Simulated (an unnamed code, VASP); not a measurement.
**Two plane-wave programs on K**

File INCAR:

```
ALGO     = Normal         # electronic algorithm
EDIFF    = 1E-7           # SCF threshold, eV
ENCUT    = 520            # plane-wave cutoff, eV
ISIF     = 2              # what is computed and relaxed
ISMEAR   = -1             # smearing method
LASPH    = True           # aspherical terms in the spheres
LCHARG   = True           # write CHGCAR
LELF     = True           # ELF
LREAL    = False          # projectors in reciprocal space
LVHAR    = True         
LWAVE    = False          # write WAVECAR
NBANDS   = 10             # bands
NELM     = 60             # most SCF steps
PREC     = Accurate       # precision mode
SIGMA    = 0.1            # smearing width, eV
```

File KPOINTS:

```
k-points
0
Gamma
  3 3 3
```

POSCAR

```
K
1.0
   -2.5241928768      2.5241928768      2.5241928768
    2.5241928768     -2.5241928768      2.5241928768
    2.5241928768      2.5241928768     -2.5241928768
K
1
Direct
    0.0000000000      0.0000000000      0.0000000000
```

Input for the unnamed code:

```yaml
crystal:
  lattice:
    - [-2.5241928768, 2.5241928768, 2.5241928768]
    - [2.5241928768, -2.5241928768, 2.5241928768]
    - [2.5241928768, 2.5241928768, -2.5241928768]
  atoms:
    - { symbol: K, position: [0.0, 0.0, 0.0] }
hamiltonian:
  xc: lda
  pseudopotentials:
    kind: paw
    paw:
      K: "pseudopotentials/K.paw"
basis:
  ecutwfc: 420
  fft_grid_basis: typed
kpoints:
  mp_grid: { grid: [3, 3, 3], shift: [0, 0, 0] }
magnetization:
  spin_polarized: false
scf:
  occupations: { method: fermi_dirac, width: 0.1 }
  lower_state_search: "off"
output:
  stress: true
```

Alike in both runs: task single point; functional LDA; k mesh 3 × 3 × 3; occupations fermi-dirac, width 0.1 eV; no spin polarisation.

|  | VASP | unnamed code |
| --- | --- | --- |
| version | VASP 6.6.1 | unnamed code |
| potentials or method | VASP PAW LDA potentials, release 64 (K_sv), cutoff 520 eV | plane waves (420 eV) with PAW, scalar-relativistic |
| valence electrons in the cell | 9 | 9 |

```csv
,VASP,unnamed code,unnamed code less VASP
pressure (GPa),-0.2,-0.2,+0.02
```

LDA's correlation is that of Perdew and Zunger in VASP and of Perdew and Wang (1992) in the unnamed code.

The k mesh is coarse, so the values compare programs but aren't converged.

Cost of the runs:

|  | unnamed code | VASP |
| --- | --- | --- |
| wall time | 0.22 s | not given |
| run on | 2 threads | 1 core |
| processor | Arm Neoverse V2 | AMD EPYC 7R13 |
| launch command | `dft run input.yaml --threads 2 --pin off --max-ram 5120MiB --backend cpu --events-out ev --progress --plain --runs-dir out` | `mpirun -np 1 vasp_std > vasp.out` |

Each time is that of a single run on a shared host, so it is rough. A run may also have computed things that aren't shown. The unnamed code was a development build.
